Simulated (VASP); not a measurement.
# B (I4_1/amd) in VASP: single point with PBE

Aim: the single point of B with PBE.

Program: VASP 6.6.1. These are calculated values, not measurements. Logs are shortened: lines on timing, memory, paths and dates and some standing lists are left out, and cuts for length are marked.

### 1 The cell of the first run

The structure is tetragonal, space group I4_1/amd (No. 141). Conventional cell: a = 4.027 Å, b = 4.027 Å, c = 1.577 Å, α = 90.00°, β = 90.00°, γ = 90.00°. Within 2.1 Å of B (site symmetry -4m2) lie 6 B at 1.58 to 2.05 Å.

### 2 Single point, PBE (6.39 Å³/atom)

The input, INCAR:

```
SYSTEM = B
  PREC = Accurate
  ENCUT = 500
  EDIFF = 1E-6
  ISMEAR = -1
  SIGMA = 0.05
  LREAL = .FALSE.
  LASPH = .TRUE.
  NELM = 120
  ALGO = Normal
  ISIF = 2
  LWAVE = .FALSE.
  LCHARG = .FALSE.
  GGA = PE
  NBANDS = 10
  GGA_COMPAT = .FALSE.
```

The input, KPOINTS:

```
Automatic mesh
0
G
  21 21 21
  0 0 0
```

The input, POSCAR:

```
B
1.0
   -2.0132566830      2.0132566830      0.7884444634
    2.0132566830     -2.0132566830      0.7884444634
    2.0132566830      2.0132566830     -0.7884444634
B
2
Direct
   -0.3750000000     -0.1250000000     -0.2500000000
    0.3750000000      0.1250000000      0.2500000000
```

Potentials or basis: VASP PAW PBE potentials, release 64 (B).

Launch:

```sh
> cat potpaw_PBE.64/B/POTCAR > POTCAR
> mpirun -np 1 vasp_std > vasp.out
```

OUTCAR:

```text
SYSTEM = B
   PREC = Accurate
   ENCUT = 500
   EDIFF = 1E-6
   ISMEAR = -1
   LREAL = .FALSE.
   LASPH = .TRUE.
   NELM = 120
   ISIF = 2
   GGA = PE

 ion  position               nearest neighbor table
   1  0.625  0.875  0.750-   2 2.05   2 2.05   2 2.05   2 2.05
   2  0.375  0.125  0.250-   1 2.05   1 2.05   1 2.05   1 2.05

  LATTYP: Found a body centered tetragonal cell.
 ALAT       =     4.0265133660
 C/A-ratio  =     0.3916263982

  Lattice vectors:

 A1 = (  -2.0132566830,   2.0132566830,   0.7884444634)
 A2 = (   2.0132566830,  -2.0132566830,   0.7884444634)
 A3 = (   2.0132566830,   2.0132566830,  -0.7884444634)

Analysis of symmetry for initial positions (statically):
=====================================================================
 Subroutine PRICEL returns:
 Original cell was already a primitive cell.

 Routine SETGRP: Setting up the symmetry group for a
 body centered tetragonal supercell.

 Subroutine GETGRP returns: Found 16 space group operations
 (whereof  4 operations were pure point group operations)
 out of a pool of 16 trial point group operations.

The static configuration has the point symmetry C_2h.
 The point group associated with its full space group is D_4h.

Analysis of symmetry for dynamics (positions and initial velocities):
=====================================================================
 Subroutine PRICEL returns:
 Original cell was already a primitive cell.

 Routine SETGRP: Setting up the symmetry group for a
 body centered tetragonal supercell.

 Subroutine GETGRP returns: Found 16 space group operations
 (whereof  4 operations were pure point group operations)
 out of a pool of 16 trial point group operations.

The dynamic configuration has the point symmetry C_2h.
 The point group associated with its full space group is D_4h.

 Subroutine INISYM returns: Found 16 space group operations
 (whereof  4 operations are pure point group operations),
 and found     1 'primitive' translations

----------------------------------------------------------------------------------------

                                     Primitive cell

  volume of cell :      12.7829

  direct lattice vectors                    reciprocal lattice vectors
    -2.013256683  2.013256683  0.788444463     0.000000000  0.248353826  0.634160075
     2.013256683 -2.013256683  0.788444463     0.248353826  0.000000000  0.634160075
     2.013256683  2.013256683 -0.788444463     0.248353826  0.248353826  0.000000000

  length of vectors
     2.954327269  2.954327269  2.954327269     0.681056990  0.681056990  0.351225349

  position of ions in fractional coordinates (direct lattice)
     0.625000000  0.875000000  0.750000000
     0.375000000  0.125000000  0.250000000

  ion indices of the primitive-cell ions
   primitive index   ion index
                 1           1
                 2           2

----------------------------------------------------------------------------------------

 KPOINTS: Automatic mesh

Automatic generation of k-mesh.
 Grid dimensions read from file:
 generate k-points for:   21   21   21

 Generating k-lattice:

  Cartesian coordinates                     Fractional coordinates (reciprocal lattice)
     0.000000000  0.011826373  0.030198099     0.047619048 -0.000000000  0.000000000
     0.011826373  0.000000000  0.030198099    -0.000000000  0.047619048  0.000000000
     0.011826373  0.011826373  0.000000000     0.000000000  0.000000000  0.047619048

  Length of vectors
     0.032431285  0.032431285  0.016725017

  Shift w.r.t. Gamma in fractional coordinates (k-lattice)
     0.000000000  0.000000000  0.000000000

 Subroutine IBZKPT returns following result:
 ===========================================

 Found    726 irreducible k-points:

 Following reciprocal coordinates:
            Coordinates               Weight
  0.000000  0.000000  0.000000      1.000000
  0.047619 -0.000000  0.000000      8.000000
  0.095238 -0.000000  0.000000      8.000000
  0.142857 -0.000000  0.000000      8.000000
  0.190476 -0.000000  0.000000      8.000000
  0.238095 -0.000000  0.000000      8.000000
[... 16 lines left out ...]
 -0.428571  0.047619 -0.000000     16.000000
 -0.380952  0.047619 -0.000000     16.000000
 [... further k-points ...]
   k-points           NKPTS =    726   k-points in BZ     NKDIM =    726   number of bands    NBANDS=     10
   number of dos      NEDOS =    301   number of ions     NIONS =      2
   total plane-waves  NPLWV =  13824
   dimension x,y,z NGX =    24 NGY =   24 NGZ =   24
   dimension x,y,z NGXF=    48 NGYF=   48 NGZF=   48
   ions per type =               2
   NGX,Y,Z   is equivalent  to a cutoff of  13.51, 13.51, 13.51 a.u.
   NGXF,Y,Z  is equivalent  to a cutoff of  27.01, 27.01, 27.01 a.u.
 SYSTEM =  B
   PREC   = accura    normal or accurate (medium, high low for compatibility)
   ISTART =      0    job   : 0-new  1-cont  2-samecut
   ICHARG =      2    charge: 1-file 2-atom 10-const
   ISPIN  =      1    spin polarized calculation?
   LNONCOLLINEAR =      F non collinear calculations
   LSORBIT =      F    spin-orbit coupling
   LASPH  =      T    aspherical Exc in radial PAW
   ENCUT  =  500.0 eV  36.75 Ry    6.06 a.u.   5.39  5.39  5.39*2*pi/ulx,y,z
   NELM   =    120;   NELMIN=  2; NELMDL= -5     # of ELM steps
   EDIFF  = 0.1E-05   stopping-criterion for ELM
   LREAL  =      F    real-space projection
   EDIFFG = 0.1E-04   stopping-criterion for IOM
   NSW    =      0    number of steps for IOM
   IBRION =     -1    ionic relax: 0-MD 1-quasi-New 2-CG
   NFREE  =      0    steps in history (QN), initial steepest desc. (CG)
   ISIF   =      2    stress and relaxation
   ISYM   =      2    0-nonsym 1-usesym 2-fastsym
   POTIM  = 0.5000    time-step for ionic-motion
   TEBEG  =    0.0;   TEEND  =   0.0 temperature during run
   PSTRESS=    0.0 pullay stress
   NELECT =       6.0000    total number of electrons
   NUPDOWN=      -1.0000    fix difference up-down
   EMIN   =  10.00;   EMAX   =-10.00  energy-range for DOS
   EFERMI =   0.00;   METHOD = LEGACY
   ISMEAR =    -1;   SIGMA  =   0.05  broadening in eV -4-tet -1-fermi 0-gaus
   EFERMI_NEDOS =   21; number of points for ismear=-14 and -15
   IALGO  =     38    algorithm
   IMIX   =      4    mixing-type and parameters
     AMIX     =   0.40;   BMIX     =  1.00
     AMIX_MAG =   1.60;   BMIX_MAG =  1.00
  volume/ion in A,a.u.               =       6.39        43.13
  Fermi-wavevector in a.u.,A,eV,Ry     =   1.272278  2.404257 22.023642  1.618692
  Thomas-Fermi vector in A             =   2.405165
   LORBIT       =      0    0 simple, 1 ext, 2 COOP (PROOUT), +10 PAW based schemes
   GGA     = PE    functional components
   LHFCALC =     F    Hartree Fock is set to
   AEXX    =    0.0000 exact exchange contribution
   IVDW    =     0    specifies the selected vdW correction
   LEPSILON=     F    determine dielectric tensor
   LRPA    =     F    only Hartree local field effects (RPA)
 non-spin polarized calculation
  energy-cutoff  :      500.00
  volume of cell :       12.78
 maximum number of plane-waves:       339
 NGX is ok and might be reduce to    24

 number of electron       6.0000000 magnetization

 Free energy of the ion-electron system (eV)
  ---------------------------------------------------
  ext. energy  EPLUGINS =         0.00000000
  ---------------------------------------------------
  free energy    TOTEN  =       -11.26196282 eV

  energy without entropy =      -11.25901008  energy(sigma->0) =      -11.26048645

 E-fermi :   8.7731     XC(G=0): -12.4631

 val. band max:        8.7622494002   @ k =   0.4286   0.4286   0.0476
 cond. band min:       8.7800758302   @ k =  -0.3810   0.4286   0.0476
 fundamental gap:      0.0178264300
 Fermi energy:         8.7730889273

 k-point     1 :       0.0000    0.0000    0.0000
  band No.  band energies     occupation
      1      -8.7480      2.00000
      2       3.5317      2.00000
      3       3.5317      2.00000
      4       7.5459      2.00000
      5      13.6487      0.00000
      6      16.5996      0.00000
      7      16.5996      0.00000
      8      26.9558      0.00000
      9      30.7357      0.00000
     10      35.3604      0.00000

 k-point     2 :       0.0476   -0.0000    0.0000
  band No.  band energies     occupation
      1      -8.6273      2.00000
      2       3.5847      2.00000
      3       3.6051      2.00000
      4       7.6463      2.00000
      5      13.8818      0.00000
      6      16.5471      0.00000
      7      16.7267      0.00000
      8      27.2349      0.00000
      9      29.9657      0.00000
     10      34.8108      0.00000

 k-point     3 :       0.0952   -0.0000    0.0000
  band No.  band energies     occupation
      1      -8.2657      2.00000
      2       3.7320      2.00000
      3       3.8320      2.00000
      4       7.9565      2.00000
      5      14.5735      0.00000
      6      16.4111      0.00000
      7      17.1044      0.00000
      8      27.8553      0.00000
      9      28.4327      0.00000
     10      33.3335      0.00000

 k-point     4 :       0.1429   -0.0000    0.0000
  band No.  band energies     occupation
      1      -7.6660      2.00000
      2       3.9428      2.00000
      3       4.2291      2.00000
      4       8.4965      1.99212
      5      15.7035      0.00000
      6      16.2345      0.00000
      7      17.7200      0.00000
      8      26.0875      0.00000
      9      29.3855      0.00000
     10      31.3481      0.00000
[... 222 lines left out ...]
 k-point    22 :      -0.4762    0.0476   -0.0000
  band No.  band energies     occupation
      1       0.3581      2.00000
      2       4.4103      2.00000
      3      10.5094      0.00000
      4      10.9506      0.00000
      5      14.1557      0.00000
      6      19.2681      0.00000
      7      19.5251      0.00000
      8      22.2876      0.00000
      9      27.7414      0.00000
     10      28.6361      0.00000

 k-point    23 :      -0.4286    0.0476   -0.0000
  band No.  band energies     occupation
      1      -1.2103      2.00000
      2       4.4762      2.00000
      3       9.0290      0.01191
      4      12.1732      0.00000
      5      14.0345      0.00000
      6      18.6829      0.00000
      7      20.7439      0.00000
      8      22.8819      0.00000
      9      27.0068      0.00000
     10      29.3983      0.00000

 k-point    24 :      -0.3810    0.0476   -0.0000
  band No.  band energies     occupation
      1      -2.8016      2.00000
      2       4.3207      2.00000
      3       7.6350      2.00000
      4      12.8232      0.00000
      5      14.0181      0.00000
      6      18.7061      0.00000
      7      21.2249      0.00000
      8      23.7037      0.00000
      9      24.9771      0.00000
     10      29.9534      0.00000

 [... further k-points ...]

------------------------ aborting loop because EDIFF is reached ----------------------------------------

  FORCE on cell =-STRESS in cart. coord.  units (eV):
  Direction    XX          YY          ZZ          XY          YZ          ZX
  --------------------------------------------------------------------------------------
  -------------------------------------------------------------------------------------
  Total        2.2120453      2.2120453      2.2135417      0.0000000      0.0000000      0.0000000
  in kB      277.2523335    277.2523335    277.4398799      0.0000000      0.0000000      0.0000000
  external PRESSURE =     277.3148490 kB  Pullay stress =       0.0000000 kB

 VOLUME and BASIS-vectors are now :
 -----------------------------------------------------------------------------
  energy-cutoff  :      500.00
  volume of cell :       12.78
      direct lattice vectors                 reciprocal lattice vectors
    -2.013256683  2.013256683  0.788444463     0.000000000  0.248353826  0.634160075
     2.013256683 -2.013256683  0.788444463     0.248353826  0.000000000  0.634160075
     2.013256683  2.013256683 -0.788444463     0.248353826  0.248353826  0.000000000

 POSITION                                       TOTAL-FORCE (eV/Angst)
 -----------------------------------------------------------------------------------
      2.01326      1.00663      0.59133         0.000000      0.000000     -0.000000
      0.00000      1.00663      0.19711        -0.000000     -0.000000      0.000000
 -----------------------------------------------------------------------------------
    total drift:                               -0.000000      0.000000     -0.000000

  FREE ENERGIE OF THE ION-ELECTRON SYSTEM (eV)
  ---------------------------------------------------
  free  energy   TOTEN  =       -11.2619628210 eV

  energy  without entropy=      -11.2590100776  energy(sigma->0) =      -11.26048645
```

Run time: 51 s. Hardware: 1 thread of Intel Xeon 8481C, shared host; peak memory 0.19 GiB.

Results:

```
Free energy            : -11.2620 eV
Pressure               : 27.7 GPa
Band gap on the k mesh : zero (bands 3 and 4 overlap by 13.40 eV)
```

Levels at points of the mesh, in eV from the Fermi level:
| k point | band 1 | band 2 | band 3 | band 4 | band 5 | band 6 | band 7 | band 8 |
| --- | --- | --- | --- | --- | --- | --- | --- | --- |
| (0.00, 0.00, 0.00) | -17.52 | -5.24 | -5.24 | -1.23 | 4.88 | 7.83 | 7.83 | 18.18 |

Caveat: the cell stands under pressure.
